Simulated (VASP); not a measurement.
# Mo2N in VASP: a series of runs

Mo2N is run at these levels: PBE+D3(BJ); tasks: single point.

Program: VASP 6.6.1. These are calculated values, not measurements. Logs are shortened: lines on timing, memory, paths and dates and some standing lists are left out, and cuts for length are marked.

### Step 1. The cell of the first run

The cell holds a slab with vacuum, 6 atoms: a = 2.772 Å, b = 2.772 Å, c = 23.142 Å, α = 90.00°, β = 90.00°, γ = 120.00°.

### Step 2. Single point, PBE+D3(BJ) (layers slid over each other)

INCAR reads:

```
PREC = Accurate
ENCUT = 520
EDIFF = 1E-6
ISMEAR = 0
SIGMA = 0.1
LREAL = F
LASPH = T
NELM = 120
ALGO = Normal
ISIF = 2
LWAVE = F
LCHARG = F
LDIPOL = T
IDIPOL = 3
DIPOL = 0.5 0.5 0.403
GGA = PE
IVDW = 12
NBANDS = 42
GGA_COMPAT = F
NELMDL = -8
```

KPOINTS reads:

```
Automatic mesh
0
Gamma
  12 12 1
```

POSCAR reads:

```
Mo2N
1.0
    2.7716718096      0.0000000000      0.0000000000
   -1.3858359048      2.4003381981      0.0000000000
    0.0000000000      0.0000000000     23.1417472120
Mo N
4 2
Direct
    0.3333333333      0.6666666667      0.3163492168
    0.6666666667      0.3333333333      0.1944537704
    0.1666666667      1.6666666667      0.6110924591
    0.5000000000      1.3333333333      0.4891970128
    0.0000000000      0.0000000000      0.2554014936
   -0.1666666667      1.0000000000      0.5501447359
```

Potentials or basis: VASP PAW PBE potentials, release 64 (Mo_sv, N).

Run with:

```
cat potpaw_PBE.64/Mo_sv/POTCAR potpaw_PBE.64/N/POTCAR > POTCAR
mpirun -np 1 vasp_std > vasp.out
```

OUTCAR:

```text
PREC = Accurate
   ENCUT = 520
   EDIFF = 1E-6
   ISMEAR = 0
   LREAL = F
   LASPH = T
   NELM = 120
   ISIF = 2
   GGA = PE
   IVDW = 12
   NELMDL = -8
 IVDW          = 12

 ion  position               nearest neighbor table
   1  0.333  0.667  0.316-   5 2.13   5 2.13   5 2.13   2 3.24   2 3.24   2 3.24
   2  0.667  0.333  0.194-   5 2.13   5 2.13   5 2.13   1 3.24   1 3.24   1 3.24
   3  0.167  0.667  0.611-   6 2.13   6 2.13   6 2.13   4 3.24   4 3.24   4 3.24
   4  0.500  0.333  0.489-   6 2.13   6 2.13   6 2.13   3 3.24   3 3.24   3 3.24
   5  0.000  0.000  0.255-   2 2.13   1 2.13   2 2.13   1 2.13   2 2.13   1 2.13
   6  0.833  0.000  0.550-   4 2.13   4 2.13   4 2.13   3 2.13   3 2.13   3 2.13

  LATTYP: Found a hexagonal cell.
 ALAT       =     2.7716718096
 C/A-ratio  =     8.3493821786

  Lattice vectors:

 A1 = (   2.7716718096,   0.0000000000,   0.0000000000)
 A2 = (  -1.3858359048,   2.4003381981,   0.0000000000)
 A3 = (   0.0000000000,   0.0000000000,  23.1417472120)

Analysis of symmetry for initial positions (statically):
=====================================================================
 Subroutine PRICEL returns:
 Original cell was already a primitive cell.

 Routine SETGRP: Setting up the symmetry group for a
 hexagonal supercell.

 Subroutine GETGRP returns: Found  2 space group operations
 (whereof  1 operations were pure point group operations)
 out of a pool of 24 trial point group operations.

The static configuration has the point symmetry C_1 .
 The point group associated with its full space group is S_2 .

Analysis of symmetry for dynamics (positions and initial velocities):
=====================================================================
 Subroutine PRICEL returns:
 Original cell was already a primitive cell.

 Routine SETGRP: Setting up the symmetry group for a
 hexagonal supercell.

 Subroutine GETGRP returns: Found  2 space group operations
 (whereof  1 operations were pure point group operations)
 out of a pool of 24 trial point group operations.

The dynamic configuration has the point symmetry C_1 .
 The point group associated with its full space group is S_2 .

 Subroutine INISYM returns: Found  2 space group operations
 (whereof  1 operations are pure point group operations),
 and found     1 'primitive' translations

----------------------------------------------------------------------------------------

                                     Primitive cell

  volume of cell :     153.9609

  direct lattice vectors                    reciprocal lattice vectors
[... 108 lines left out ...]
   EMIN   =  10.00;   EMAX   =-10.00  energy-range for DOS
   EFERMI =   0.00;   METHOD = LEGACY
   ISMEAR =     0;   SIGMA  =   0.10  broadening in eV -4-tet -1-fermi 0-gaus
   EFERMI_NEDOS =   21; number of points for ismear=-14 and -15
   IALGO  =     38    algorithm
   IMIX   =      4    mixing-type and parameters
     AMIX     =   0.40;   BMIX     =  1.00
     AMIX_MAG =   1.60;   BMIX_MAG =  1.00
  volume/ion in A,a.u.               =      25.66       173.16
  Fermi-wavevector in a.u.,A,eV,Ry     =   1.234391  2.332660 20.731478  1.523721
  Thomas-Fermi vector in A             =   2.369083
   LORBIT       =      0    0 simple, 1 ext, 2 COOP (PROOUT), +10 PAW based schemes
   GGA     = PE    functional components
   LHFCALC =     F    Hartree Fock is set to
   AEXX    =    0.0000 exact exchange contribution
   IVDW    =    12    specifies the selected vdW correction
   LEPSILON=     F    determine dielectric tensor
   LRPA    =     F    only Hartree local field effects (RPA)
 non-spin polarized calculation
 Gauss-broadening in eV      SIGMA  =   0.10
  energy-cutoff  :      520.00
  volume of cell :      153.96
 maximum number of plane-waves:      4165
 NGX is ok and might be reduce to    24
   NGX = 11   NGY = 11   NGZ = 87

 dipolmoment           0.000000      0.000000      0.000000 electrons x Angstroem

 number of electron      65.9999995 magnetization

 dipolmoment           0.000000      0.000000     -0.000000 electrons x Angstroem

 Free energy of the ion-electron system (eV)
  ---------------------------------------------------
  ext. energy  EPLUGINS =         0.00000000
  ---------------------------------------------------
  free energy    TOTEN  =       -56.56994312 eV

  energy without entropy =      -56.54740291  energy(sigma->0) =      -56.55867301

 E-fermi :   3.3429     XC(G=0):  -7.4990

 val. band max:        3.3263191485   @ k =   0.5000  -0.0833   0.0000
 cond. band min:       3.3511765807   @ k =   0.1667  -0.0000   0.0000
 fundamental gap:      0.0248574321
 Fermi energy:         3.3429121103

 k-point     1 :       0.0000    0.0000    0.0000
  band No.  band energies     occupation
      1     -58.1798      2.00000
      2     -58.1797      2.00000
      3     -58.1529      2.00000
      4     -58.1528      2.00000
      5     -32.6328      2.00000
      6     -32.6297      2.00000
[... 1069 lines left out ...]
     41       5.1579      0.00000
     42       5.6203      0.00000

 [... further k-points ...]

------------------------ aborting loop because EDIFF is reached ----------------------------------------

 vacuum level on the upper side and lower side of the slab       (xc-potential included)        -0.195        -0.195

 Edisp (eV)   -2.33957

 E8    (eV) :    -1.0584

  FORCE on cell =-STRESS in cart. coord.  units (eV):
  Direction    XX          YY          ZZ          XY          YZ          ZX
  --------------------------------------------------------------------------------------
  -------------------------------------------------------------------------------------
  Total       0.58365     0.64142    -4.11678    -0.07597    -0.08036     0.22342
  in kB       6.07373     6.67489   -42.84081    -0.79062    -0.83624     2.32501
  external pressure =      -10.03 kB  Pullay stress =        0.00 kB

 VOLUME and BASIS-vectors are now :
 -----------------------------------------------------------------------------
  energy-cutoff  :      520.00
  volume of cell :      153.96
      direct lattice vectors                 reciprocal lattice vectors
     2.771671810  0.000000000  0.000000000     0.360793077  0.208303980  0.000000000
    -1.385835905  2.400338198  0.000000000     0.000000000  0.416607960  0.000000000
     0.000000000  0.000000000 23.141747212     0.000000000  0.000000000  0.043211949

 POSITION                                       TOTAL-FORCE (eV/Angst)
 -----------------------------------------------------------------------------------
     -0.00000      1.60023      7.32087        -0.018927      0.016742      0.921624
      1.38584      0.80011      4.50000        -0.001850     -0.000369      0.040343
     -0.46195      1.60023     14.14175         0.001850      0.000369     -0.040343
      0.92389      0.80011     11.32087         0.018927     -0.016742     -0.921624
      0.00000      0.00000      5.91044        -0.019042      0.002488     -0.006867
      2.30973      0.00000     12.73131         0.019042     -0.002488      0.006867
 -----------------------------------------------------------------------------------
    total drift:                               -0.000000     -0.000000     -0.000009

  FREE ENERGIE OF THE ION-ELECTRON SYSTEM (eV)
  ---------------------------------------------------
  free  energy   TOTEN  =       -58.9095180994 eV

  energy  without entropy=      -58.8869778887  energy(sigma->0) =      -58.89824799

 vacuum level on the upper side and lower side of the slab         8.312         8.311
```

stdout:

```text
POSCAR found type information on POSCAR MoN
 POSCAR found :  2 types and       6 ions
 scaLAPACK will be used
 LDA part: xc-table for (Slater+PW92), standard interpolation
 POSCAR, INCAR and KPOINTS ok, starting setup
 FFT: planning ... GRIDC
 FFT: planning ... GRID_SOFT
 FFT: planning ... GRID
 WAVECAR not read
 entering main loop
```

Run time: 18 min. Hardware: 1 thread of Oxide Virtual Turin-like, shared host; peak memory 0.52 GiB.

What came out:

| Quantity | Value |
| --- | --- |
| Free energy | -58.9095 eV |
| Largest force | 0.922 eV/Å |
| Band gap on the k mesh | zero (bands 33 and 34 overlap by 1.62 eV) |
| Dispersion energy per atom | -0.390 eV |

Forces in eV/Å, atoms in the order of the input:
```
Mo  -0.019  0.017  0.922
Mo  -0.002  0.000  0.040
Mo   0.002  0.000 -0.040
Mo   0.019 -0.017 -0.922
N   -0.019  0.002 -0.007
N    0.019 -0.002  0.007
```

Caveat: the cell differs from its parent crystal (layers slid over each other).

(Part 1 of 2 ends here.)

The gap in the log of VASP goes by the Fermi energy; the results here count the filled bands.